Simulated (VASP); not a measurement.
CoSn2:

```xyz
6
Lattice="-3.1825 3.1825 2.7285 3.1825 -3.1825 2.7285 3.1825 3.1825 -2.7285" Properties=species:S:1:pos:R:3 pbc="T T T"
Co    0.0000    0.0000    1.3642
Co    0.0000    0.0000    4.0927
Sn    1.0057    4.1882    0.0000
Sn    2.1768    1.0057    0.0000
Sn    2.1768   -1.0057    2.7285
Sn    1.0057    2.1768    2.7285
```

```yaml
Program: VASP 6.6.1
Task: relaxation of cell and atoms
Functional: PBEsol
Potentials_or_basis: VASP PAW PBE potentials, release 64 (Co, Sn_d)
Cutoff: 600 eV
k_mesh: 8 × 8 × 8
Occupations: gaussian, width 0.1 eV
Spin: no spin polarisation
```

At the start: pressure -4.1 GPa; volume 18.42 Å³/atom.

How do energy, volume and symmetry change on relaxing?

Over 23 steps the energy falls by 30.7 meV/atom and the volume is 17.73 Å³/atom (-3.7 %); space group I4/mcm (No. 140, to 0.1 Å) before and after.

The path:
```tsv
step	energy change (eV)	largest force (eV/Å)	pressure (GPa)	volume (Å³)
1	0.0000	0.8770	-4.11	110.54
2	-0.1238	0.3547	3.89	103.15
3	-0.1366	0.4870	1.86	104.80
4	-0.1811	0.0910	0.50	106.10
5	-0.1827	0.0211	-0.13	106.55
6	-0.1829	0.0053	0.00	106.46
7	-0.1841	0.0030	-0.08	106.49
8	-0.1842	0.0035	-0.08	106.50
9	-0.1842	0.0065	-0.06	106.49
10	-0.1842	0.0036	0.12	106.49
11	-0.1839	0.0044	-0.28	106.71
12	-0.1841	0.0069	-0.20	106.56
13	-0.1842	0.0069	-0.09	106.52
14	-0.1842	0.0072	-0.06	106.51
15	-0.1842	0.0066	-0.07	106.50
16	-0.1842	0.0057	-0.07	106.50
17	-0.1842	0.0061	0.06	106.50
18	-0.1842	0.0049	-0.12	106.50
19	-0.1842	0.0053	-0.02	106.50
20	-0.1842	0.0052	-0.07	106.50
21	-0.1842	0.0052	-0.06	106.50
22	-0.1842	0.0050	-0.07	106.50
23	-0.1842	0.0008	0.02	106.40
```

Final structure:
```cif
data_structure
_symmetry_space_group_name_H-M 'P 1'
_symmetry_Int_Tables_number 1
_cell_length_a 5.1957
_cell_length_b 5.1957
_cell_length_c 5.1957
_cell_angle_alpha 105.657
_cell_angle_beta 105.657
_cell_angle_gamma 117.402
_cell_volume 106.40
loop_
_atom_site_label
_atom_site_type_symbol
_atom_site_fract_x
_atom_site_fract_y
_atom_site_fract_z
_atom_site_occupancy
Co1 Co 0.25000 0.25000 0.00000 1
Co2 Co 0.75000 0.75000 0.00000 1
Sn1 Sn 0.66637 0.16637 0.83274 1
Sn2 Sn 0.16637 0.33363 0.50000 1
Sn3 Sn 0.33363 0.83363 0.16726 1
Sn4 Sn 0.83363 0.66637 0.50000 1
```

Caveat: the PAW data sets were made with another functional, which shifts forces and pressure a little; the run has no spin polarisation.

The PBEsol cell relaxation behind this (6 atoms in its input) took 88 min on one MPI rank of AMD EPYC 7R43 (Zen 3). Launch command: `mpirun -np 1 vasp_std > vasp.out`. The host was shared with other jobs.
